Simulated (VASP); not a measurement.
HfTi3O8, 12 atoms in the cell. The typed cell holds 12 atoms: a = 3.872 Å, b = 3.872 Å, c = 9.894 Å, α = 89.81°, β = 90.15°, γ = 90.15°. 

- Program: VASP 6.6.1
- Task: single point
- Functional: PBE
- Potentials or basis: VASP PAW PBE potentials, release 64 (Hf_pv, Ti_sv, O)
- Cutoff: 600 eV
- k mesh: 4 × 4 × 2
- Occupations: gaussian, width 0.1 eV
- Spin: no spin polarisation
- Dipole correction: no
- Further INCAR settings: ALGO = Normal; EDIFF = 1e-06; NBANDS = 59

Potentials or basis: VASP PAW PBE potentials, release 64 (Hf_pv, Ti_sv, O).

Command:

```console
$ cat potpaw_PBE.64/Hf_pv/POTCAR potpaw_PBE.64/Ti_sv/POTCAR potpaw_PBE.64/O/POTCAR > POTCAR
$ mpirun -np 1 vasp_std > vasp.out
```

Hardware: 1 thread of Oxide Virtual Turin-like Processor, with other jobs on the host.

Estimate the wall time of this run.

Wall time 3.5 min on 1 thread of Oxide Virtual Turin-like Processor (shared host), peak memory 0.35 GiB. Counts: scf iterations 17, k points 20.
